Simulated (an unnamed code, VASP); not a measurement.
## Mn in VASP and in the unnamed code

```xyz
1
Lattice="2.4768 0.0000 0.0000 -1.2384 2.1449 0.0000 0.0000 0.0000 16.0000" Properties=species:S:1:pos:R:3 pbc="T T T"
Mn    0.0000    0.0000    8.0000
```

Alike in both runs: task single point; functional PBE; k mesh 19 × 19 × 1; occupations fermi-dirac, width 0.05 eV; collinear spin.

```csv
,VASP,unnamed code
version,VASP 6.6.1,unnamed code
potentials or method,"VASP PAW PBE potentials, release 64 (Mn_sv)","PAW with the unnamed code's default frozen-core files, scalar-relativistic"
plane-wave cutoff (eV),510,420
valence electrons in the cell,15,15
```

```csv
,VASP,unnamed code,unnamed code less VASP
net moment per atom (μB),3.40,3.40,+0.005
size of the moment on the site where the two differ most (μB),2.86,2.96,+0.094
```

Site moments also hang on the region over which each program counts them.

How long it took:

- unnamed code: 23 s of wall time on 2 threads of an Arm Neoverse V1, started by `dft run input.yaml --threads 2 --pin off --max-ram 6144MiB --backend cpu --events-out ev --progress --plain --runs-dir out`.

Each time is that of a single run on a shared host, so it is rough. A time includes anything else that the run computed. The unnamed code was a development build. These times show the scale of the cost.
